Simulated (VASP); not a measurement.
# HfB12 (I4/mmm) in VASP: relaxation of cell and atoms with PBE

Aim: the relaxation of cell and atoms of HfB12 with PBE.

Everything below comes from runs of VASP 6.6.1. Logs are shortened: lines on timing, memory, paths and dates and some standing lists are left out, and cuts for length are marked.

**1. The cell of the first run**

It takes space group I4/mmm (No. 139, tetragonal). Conventional cell: a = 6.032 Å, b = 6.032 Å, c = 5.351 Å, α = 90.00°, β = 90.00°, γ = 90.00°. Hf (site symmetry 4/mmm) has 20 B at 2.19 to 3.01 Å within 3.1 Å. Within 2.7 Å of B (site symmetry 2/m) lie 10 B at 2.02 to 2.68 Å and 2 Hf at 2.52 Å. Within 2.2 Å of B (site symmetry m2m) lie 7 B at 1.64 to 2.13 Å and 1 Hf at 2.19 Å. B (site symmetry m2m) has 8 B at 1.82 to 2.02 Å within 2.4 Å.

The cell was generated, and may not be a known phase.

**2. Relaxation of cell and atoms, PBE**

The input, INCAR:

```
  PREC = Accurate
  ENCUT = 500
  EDIFF = 1E-7
  ISMEAR = 0
  SIGMA = 0.1
  LREAL = F
  LASPH = T
  NELM = 120
  ALGO = Normal
  ISIF = 3
  LWAVE = F
  LCHARG = F
  GGA = PE
  IBRION = 2
  NSW = 100
  EDIFFG = -0.01
  GGA_COMPAT = F
  NELMIN = 4
```

The input, KPOINTS:

```
regular mesh
0
Gamma
  10 10 10
```

The input, POSCAR:

```
HfB12
1.0
   -3.0159157210      3.0159157210      2.6756373708
    3.0159157210     -3.0159157210      2.6756373708
    3.0159157210      3.0159157210     -2.6756373708
Hf B
1 12
Direct
    0.0000000000      0.0000000000      0.0000000000
    0.0000000000      0.5000000000      0.0000000000
    0.0000000000      0.0000000000      0.5000000000
    0.5000000000      0.5000000000      0.5000000000
    0.5000000000      0.0000000000      0.0000000000
    0.0000000000      0.6362046560      0.6362046560
    0.3637953440      0.0000000000      0.3637953440
    0.6362046560      0.0000000000      0.6362046560
    0.0000000000      0.3637953440      0.3637953440
    0.5000000000      0.7298677229      0.2298677229
    0.2701322771      0.5000000000      0.7701322771
    0.7298677229      0.5000000000      0.2298677229
    0.5000000000      0.2701322771      0.7701322771
```

Potentials or basis: VASP PAW PBE potentials, release 64 (Hf_pv, B).

On the command line:

```console
$ cat potpaw_PBE.64/Hf_pv/POTCAR potpaw_PBE.64/B/POTCAR > POTCAR
$ mpirun -np 1 vasp_std > vasp.out
```

OUTCAR:

```text
PREC = Accurate
   ENCUT = 500
   EDIFF = 1E-7
   ISMEAR = 0
   LREAL = F
   LASPH = T
   NELM = 120
   ISIF = 3
   GGA = PE
   IBRION = 2
   NSW = 100
   EDIFFG = -0.01
   NELMIN = 4

 ion  position               nearest neighbor table
   1  0.000  0.000  0.000-   6 2.19   7 2.19   8 2.19   9 2.19   2 2.52   3 2.52   4 2.52   5 2.52
                             3 2.52   2 2.52   5 2.52   4 2.52  12 3.01  11 3.01  10 3.01  13 3.01
   2  0.000  0.500  0.000-  10 2.02  11 2.02  12 2.02  13 2.02   8 2.13   7 2.13   9 2.13   6 2.13
                             1 2.52   1 2.52
   3  0.000  0.000  0.500-  11 2.02  13 2.02  12 2.02  10 2.02   6 2.13   7 2.13   8 2.13   9 2.13
                             1 2.52   1 2.52
   4  0.500  0.500  0.500-  10 2.02  11 2.02  12 2.02  13 2.02   6 2.13   8 2.13   7 2.13   9 2.13
                             1 2.52   1 2.52
   5  0.500  0.000  0.000-  10 2.02  12 2.02  13 2.02  11 2.02   9 2.13   6 2.13   7 2.13   8 2.13
                             1 2.52   1 2.52
   6  0.000  0.636  0.636-   9 1.64  12 1.82  11 1.82   5 2.13   4 2.13   3 2.13   2 2.13   1 2.19

   7  0.364  0.000  0.364-   8 1.64  13 1.82  10 1.82   4 2.13   2 2.13   3 2.13   5 2.13   1 2.19
[... 5 lines left out ...]
  10  0.500  0.730  0.230-   8 1.82   7 1.82  11 1.96  12 1.96   4 2.02   5 2.02   3 2.02   2 2.02
                             1 3.01   1 3.01
  11  0.270  0.500  0.770-   9 1.82   6 1.82  10 1.96  13 1.96   4 2.02   5 2.02   2 2.02   3 2.02
                             1 3.01   1 3.01
  12  0.730  0.500  0.230-   6 1.82   9 1.82  10 1.96  13 1.96   3 2.02   4 2.02   2 2.02   5 2.02
                             1 3.01   1 3.01
  13  0.500  0.270  0.770-   7 1.82   8 1.82  11 1.96  12 1.96   4 2.02   5 2.02   2 2.02   3 2.02
                             1 3.01   1 3.01

  LATTYP: Found a body centered tetragonal cell.
 ALAT       =     6.0318314420
 C/A-ratio  =     0.8871724605

  Lattice vectors:

 A1 = (  -3.0159157210,   3.0159157210,   2.6756373708)
 A2 = (   3.0159157210,  -3.0159157210,   2.6756373708)
 A3 = (   3.0159157210,   3.0159157210,  -2.6756373708)

Analysis of symmetry for initial positions (statically):
=====================================================================
 Subroutine PRICEL returns:
 Original cell was already a primitive cell.

 Routine SETGRP: Setting up the symmetry group for a
 body centered tetragonal supercell.

 Subroutine GETGRP returns: Found 16 space group operations
 (whereof 16 operations were pure point group operations)
 out of a pool of 16 trial point group operations.

The static configuration has the point symmetry D_4h.

Analysis of symmetry for dynamics (positions and initial velocities):
=====================================================================
 Subroutine PRICEL returns:
 Original cell was already a primitive cell.

 Routine SETGRP: Setting up the symmetry group for a
 body centered tetragonal supercell.

 Subroutine GETGRP returns: Found 16 space group operations
 (whereof 16 operations were pure point group operations)
 out of a pool of 16 trial point group operations.

The dynamic configuration has the point symmetry D_4h.

 Subroutine INISYM returns: Found 16 space group operations
 (whereof 16 operations are pure point group operations),
 and found     1 'primitive' translations

----------------------------------------------------------------------------------------

                                     Primitive cell

  volume of cell :      97.3477

  direct lattice vectors                    reciprocal lattice vectors
    -3.015915721  3.015915721  2.675637371     0.000000000  0.165787126  0.186871362
     3.015915721 -3.015915721  2.675637371     0.165787126  0.000000000  0.186871362
     3.015915721  3.015915721 -2.675637371     0.165787126  0.165787126  0.000000000

  length of vectors
     5.034931043  5.034931043  5.034931043     0.249812484  0.249812484  0.234458402

  position of ions in fractional coordinates (direct lattice)
     0.000000000  0.000000000  0.000000000
     0.000000000  0.500000000  0.000000000
     1.000000000  1.000000000  0.500000000
     0.500000000  0.500000000  0.500000000
     0.500000000  0.000000000  0.000000000
     0.000000000  0.636204656  0.636204656
     0.363795344  0.000000000  0.363795344
     0.636204656  0.000000000  0.636204656
     0.000000000  0.363795344  0.363795344
     0.500000000  0.729867723  0.229867723
     0.270132277  0.500000000  0.770132277
     0.729867723  0.500000000  0.229867723
     0.500000000  0.270132277  0.770132277

  ion indices of the primitive-cell ions
   primitive index   ion index
                 1           1
                 2           2
                 3           3
                 4           4
                 5           5
                 6           6
                 7           7
                 8           8
                 9           9
                10          10
                11          11
                12          12
                13          13

----------------------------------------------------------------------------------------

 KPOINTS: regular mesh

Automatic generation of k-mesh.
 Grid dimensions read from file:
 generate k-points for:   10   10   10

 Generating k-lattice:

  Cartesian coordinates                     Fractional coordinates (reciprocal lattice)
     0.000000000  0.016578713  0.018687136     0.100000000  0.000000000 -0.000000000
     0.016578713  0.000000000  0.018687136     0.000000000  0.100000000 -0.000000000
     0.016578713  0.016578713  0.000000000     0.000000000  0.000000000  0.100000000

  Length of vectors
     0.024981248  0.024981248  0.023445840

  Shift w.r.t. Gamma in fractional coordinates (k-lattice)
     0.000000000  0.000000000  0.000000000

 Subroutine IBZKPT returns following result:
 ===========================================

 Found    102 irreducible k-points:

 Following reciprocal coordinates:
            Coordinates               Weight
  0.000000  0.000000  0.000000      1.000000
  0.100000 -0.000000  0.000000      8.000000
  0.200000 -0.000000  0.000000      8.000000
  0.300000  0.000000  0.000000      8.000000
  0.400000  0.000000  0.000000      8.000000
  0.500000  0.000000  0.000000      4.000000
[... 16 lines left out ...]
  0.300000  0.300000  0.000000      8.000000
  0.400000  0.300000  0.000000     16.000000
 [... further k-points ...]
   k-points           NKPTS =    102   k-points in BZ     NKDIM =    102   number of bands    NBANDS=     30
   number of dos      NEDOS =    301   number of ions     NIONS =     13
   total plane-waves  NPLWV =  64000
   dimension x,y,z NGX =    40 NGY =   40 NGZ =   40
   dimension x,y,z NGXF=    80 NGYF=   80 NGZF=   80
   ions per type =               1  12
   NGX,Y,Z   is equivalent  to a cutoff of  13.21, 13.21, 13.21 a.u.
   NGXF,Y,Z  is equivalent  to a cutoff of  26.41, 26.41, 26.41 a.u.
 SYSTEM =  unknown system
   PREC   = accura    normal or accurate (medium, high low for compatibility)
   ISTART =      0    job   : 0-new  1-cont  2-samecut
   ICHARG =      2    charge: 1-file 2-atom 10-const
   ISPIN  =      1    spin polarized calculation?
   LNONCOLLINEAR =      F non collinear calculations
   LSORBIT =      F    spin-orbit coupling
   LASPH  =      T    aspherical Exc in radial PAW
   ENCUT  =  500.0 eV  36.75 Ry    6.06 a.u.   9.18  9.18  9.18*2*pi/ulx,y,z
   NELM   =    120;   NELMIN=  4; NELMDL= -5     # of ELM steps
   EDIFF  = 0.1E-06   stopping-criterion for ELM
   LREAL  =      F    real-space projection
   EDIFFG = -.1E-01   stopping-criterion for IOM
   NSW    =    100    number of steps for IOM
   IBRION =      2    ionic relax: 0-MD 1-quasi-New 2-CG
   NFREE  =      1    steps in history (QN), initial steepest desc. (CG)
   ISIF   =      3    stress and relaxation
   ISYM   =      2    0-nonsym 1-usesym 2-fastsym
   POTIM  = 0.5000    time-step for ionic-motion
   TEBEG  =    0.0;   TEEND  =   0.0 temperature during run
   PSTRESS=    0.0 pullay stress
   NELECT =      46.0000    total number of electrons
   NUPDOWN=      -1.0000    fix difference up-down
   EMIN   =  10.00;   EMAX   =-10.00  energy-range for DOS
   EFERMI =   0.00;   METHOD = LEGACY
   ISMEAR =     0;   SIGMA  =   0.10  broadening in eV -4-tet -1-fermi 0-gaus
   EFERMI_NEDOS =   21; number of points for ismear=-14 and -15
   IALGO  =     38    algorithm
   IMIX   =      4    mixing-type and parameters
     AMIX     =   0.40;   BMIX     =  1.00
     AMIX_MAG =   1.60;   BMIX_MAG =  1.00
  volume/ion in A,a.u.               =       7.49        50.53
  Fermi-wavevector in a.u.,A,eV,Ry     =   1.275123  2.409634 22.122253  1.625940
  Thomas-Fermi vector in A             =   2.407853
   LORBIT       =      0    0 simple, 1 ext, 2 COOP (PROOUT), +10 PAW based schemes
   GGA     = PE    functional components
   LHFCALC =     F    Hartree Fock is set to
   AEXX    =    0.0000 exact exchange contribution
   IVDW    =     0    specifies the selected vdW correction
   LEPSILON=     F    determine dielectric tensor
   LRPA    =     F    only Hartree local field effects (RPA)
 conjugate gradient relaxation of ions
 non-spin polarized calculation
 Gauss-broadening in eV      SIGMA  =   0.10
  energy-cutoff  :      500.00
  volume of cell :       97.35
 maximum number of plane-waves:      2484
 NGX is ok and might be reduce to    40
   NGX = 19   NGY = 19   NGZ = 19

--------------------------------------- Ionic step        1  -------------------------------------------

 number of electron      46.0000000 magnetization

 Free energy of the ion-electron system (eV)
  ---------------------------------------------------
  ext. energy  EPLUGINS =         0.00000000
  ---------------------------------------------------
  free energy    TOTEN  =       -80.12755157 eV

  energy without entropy =      -80.11452484  energy(sigma->0) =      -80.12103821

------------------------ aborting loop because EDIFF is reached ----------------------------------------

  FORCE on cell =-STRESS in cart. coord.  units (eV):
  Direction    XX          YY          ZZ          XY          YZ          ZX
  --------------------------------------------------------------------------------------
  -------------------------------------------------------------------------------------
  Total        0.4419727      0.4419727     -0.6734437      0.0000000     -0.0000000     -0.0000000
  in kB        7.2741178      7.2741178    -11.0837368      0.0000000     -0.0000000     -0.0000000
  external PRESSURE =       1.1548330 kB  Pullay stress =       0.0000000 kB
[... 267 lines left out ...]
  energy  without entropy=      -80.1165083822  energy(sigma->0) =      -80.12293411

--------------------------------------- Ionic step        7  -------------------------------------------

 number of electron      46.0000000 magnetization

 Free energy of the ion-electron system (eV)
  ---------------------------------------------------
  ext. energy  EPLUGINS =         0.00000000
  ---------------------------------------------------
  free energy    TOTEN  =       -80.12936570 eV

  energy without entropy =      -80.11651599  energy(sigma->0) =      -80.12294085

 E-fermi :   7.9452     XC(G=0): -12.3883

 val. band max:        7.9407624620   @ k =  -0.2000   0.2000   0.2000
 cond. band min:       7.9513928047   @ k =  -0.4000   0.4000   0.0000
 fundamental gap:      0.0106303427
 Fermi energy:         7.9451810696

 k-point     1 :       0.0000    0.0000    0.0000
  band No.  band energies     occupation
      1     -22.5375      2.00000
      2     -22.4370      2.00000
      3     -22.4370      2.00000
      4      -8.3140      2.00000
      5      -2.8527      2.00000
      6      -2.8253      2.00000
[... 781 lines left out ...]
     29      10.9461      0.00000
     30      11.7578      0.00000

 [... further k-points ...]
[... 5 lines left out ...]
  --------------------------------------------------------------------------------------
  -------------------------------------------------------------------------------------
  Total        0.0055760      0.0055760      0.0087858      0.0000000      0.0000000      0.0000000
  in kB        0.0918904      0.0918904      0.1447861      0.0000000      0.0000000      0.0000000
  external PRESSURE =       0.1095223 kB  Pullay stress =       0.0000000 kB
[... 28 lines left out ...]
  FREE ENERGIE OF THE ION-ELECTRON SYSTEM (eV)
  ---------------------------------------------------
  free  energy   TOTEN  =       -80.1293657045 eV

  energy  without entropy=      -80.1165159863  energy(sigma->0) =      -80.12294085

 reached required accuracy - stopping structural energy minimisation
```

Run time: 8.6 min. Hardware: 1 thread of Intel Xeon 6975P-C (Granite Rapids), shared host; peak memory 0.4 GiB.

What came out:

| Quantity | Value |
| --- | --- |
| Free energy | -80.1294 eV |
| Relaxed volume | 7.48 Å³/atom |
| Relaxed cell | a = 5.034 Å, b = 5.034 Å, c = 5.034 Å, α = 106.28°, β = 106.28°, γ = 116.05° |
| Space group after relaxing (to 0.1 Å) | I4/mmm (No. 139) |
| Energy gained by relaxing | 0.1 meV/atom |
| Ionic steps | 7 |
| Pressure after relaxing | 0.0 GPa |
| Band gap on the k mesh | zero (bands 23 and 24 overlap by 3.27 eV) |

Forces in eV/Å, atoms in the order of the input:
```
Hf   0.000  0.000  0.000
B    0.000  0.000  0.000
B    0.000  0.000  0.000
B    0.000  0.000  0.000
B    0.000  0.000  0.000
B   -0.001  0.000  0.000
B    0.000  0.001  0.000
B    0.000 -0.001  0.000
B    0.001  0.000  0.000
B    0.003  0.000  0.000
B    0.000 -0.003  0.000
B    0.000  0.003  0.000
B   -0.003  0.000  0.000
```

The path:
```tsv
step	energy change (eV)	largest force (eV/Å)	pressure (GPa)	volume (Å³)
1	0.0000	0.0109	0.12	97.35
2	-0.0015	0.0262	-0.42	97.42
3	-0.0015	0.0244	-0.39	97.42
4	-0.0018	0.0254	0.09	97.18
5	-0.0018	0.0134	-0.03	97.24
6	-0.0018	0.0105	0.04	97.21
7	-0.0018	0.0027	0.01	97.22
```

Final structure:
```yaml
crystal:
  lattice:
    - [-3.01963, 3.01963, 2.66562]
    - [3.01963, -3.01963, 2.66562]
    - [3.01963, 3.01963, -2.66562]
  atoms:
    - { symbol: Hf, position: [0.00000, 0.00000, 0.00000] }
    - { symbol: B, position: [0.00000, 0.50000, 0.00000] }
    - { symbol: B, position: [0.00000, 0.00000, 0.50000] }
    - { symbol: B, position: [0.50000, 0.50000, 0.50000] }
    - { symbol: B, position: [0.50000, 0.00000, 0.00000] }
    - { symbol: B, position: [0.00000, 0.63621, 0.63621] }
    - { symbol: B, position: [0.36379, 0.00000, 0.36379] }
    - { symbol: B, position: [0.63621, 0.00000, 0.63621] }
    - { symbol: B, position: [0.00000, 0.36379, 0.36379] }
    - { symbol: B, position: [0.50000, 0.73007, 0.23007] }
    - { symbol: B, position: [0.26993, 0.50000, 0.76993] }
    - { symbol: B, position: [0.73007, 0.50000, 0.23007] }
    - { symbol: B, position: [0.50000, 0.26993, 0.76993] }
```

Caveat: spin-orbit coupling is left out, which moves the levels of the heavy elements.
